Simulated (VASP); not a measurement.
Write the native input for VASP 6.6.1 that does the following.

```yaml
Task: single point
Functional: PBE
Potentials_or_basis: VASP PAW PBE potentials, release 64 (Ca_sv, Zr_sv, N)
Cutoff: 600 eV
k_mesh: 3 × 3 × 3
Occupations: gaussian, width 0.15 eV
Spin: no spin polarisation
Dipole_correction: no
Further_INCAR_settings: ALGO = Normal; EDIFF = 1e-06; NBANDS = 38
```

The structure of Ca3ZrN3 lies in POSCAR:

```
Ca3ZrN3
1.0
    3.5659871015      2.0588236130      3.1875733017
   -3.5659871015      2.0588236130      3.1875733017
    0.0000000000     -4.1176472260      3.1875733017
Ca Zr N
3 1 3
Direct
    0.5000000000      0.5000000000      0.0000000000
    0.0000000000      0.5000000000      0.5000000000
    0.5000000000      0.0000000000      0.5000000000
    0.0000000000      0.0000000000      0.0000000000
    0.5000000000      0.5000000000      0.5000000000
    0.7934278212      0.7934278212      0.7934278212
    0.2065721788      0.2065721788      0.2065721788
```

The cell was generated, and may not be a known phase.

These files were run (other wordings do the same):

INCAR

```
SYSTEM = Ca3ZrN3
ALGO = Normal
EDIFF = 1E-6
ENCUT = 600
GGA = PE
GGA_COMPAT = .FALSE.
ISIF = 2
ISMEAR = 0
LASPH = .TRUE.
LCHARG = .TRUE.
LELF = .TRUE.
LREAL = .FALSE.
LVHAR = .TRUE.
LWAVE = .FALSE.
NBANDS = 38
NELM = 120
PREC = Accurate
SIGMA = 0.15
```

KPOINTS

```
k-points
0
G
  3 3 3
  0 0 0
```

Potentials or basis: VASP PAW PBE potentials, release 64 (Ca_sv, Zr_sv, N).

Launch:

```console
$ cat potpaw_PBE.64/Ca_sv/POTCAR potpaw_PBE.64/Zr_sv/POTCAR potpaw_PBE.64/N/POTCAR > POTCAR
$ mpirun -np 1 vasp_std > vasp.out
```

It gave:

```json
{
  "Pressure": "0.1 GPa",
  "Largest force": "0.053 eV/Å",
  "Band gap on the k mesh": "zero (an odd number of electrons rules out a gap without spin polarisation)"
}
```

Caveat: the k points lie up to 0.40 Å⁻¹ apart, too coarse for converged energies and pressures of a metal; an odd number of electrons without spin polarisation forces a metal; a magnetic or distorted state may lie lower.

Run time: 85 s on 1 thread of Intel Xeon 8481C, on a shared host, peak memory 0.27 GiB.
